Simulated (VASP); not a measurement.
A run of VASP 6.6.1:

The input INCAR:

```
SYSTEM = GdLuN2
PREC = Accurate
ENCUT = 800
EDIFF = 1E-6
ISMEAR = 0
SIGMA = 0.1
LREAL = .False.
LASPH = .True.
NELM = 300
ALGO = All
ISIF = 2
LWAVE = .False.
LCHARG = .False.
ISPIN = 2
MAGMOM = 0 7.51 0 0
LORBIT = 11
LMAXMIX = 6
GGA = PE
NBANDS = 38
GGA_COMPAT = .False.
ISEARCH = 1
KPAR = 4
```

Contents of KPOINTS:

```
Automatic mesh
0
Gamma
  6 6 4
  0 0 0
```

The input POSCAR:

```
GdLuN2
1.0
    3.4496297000      0.0000000000      0.0000000000
    0.0000000000      3.4496297000      0.0000000000
    0.0000000000      0.0000000000      4.8780486000
Lu Gd N
1 1 2
Direct
    0.0000000000      0.0000000000      0.0000000000
    0.5000000000      0.5000000000      0.5000000000
    0.0000000000      0.0000000000      0.5000000000
    0.5000000000      0.5000000000      0.0000000000
```

Potentials or basis: VASP PAW PBE potentials, release 64 (Lu, Gd, N).

Run with:

```bash
$ cat potpaw_PBE.64/Lu/POTCAR potpaw_PBE.64/Gd/POTCAR potpaw_PBE.64/N/POTCAR > POTCAR
$ mpirun -np 4 vasp_std > vasp.out
```

Hardware: 4 MPI ranks on Intel(R) Xeon(R) 6975P-C (Granite Rapids) (shared host).

Task: Estimate the wall time of this run.

Result: Run time: 3 min on 4 MPI ranks on Intel(R) Xeon(R) 6975P-C (Granite Rapids) (shared host), peak memory 0.62 GiB a rank. Counts: scf iterations 57, k points 30.
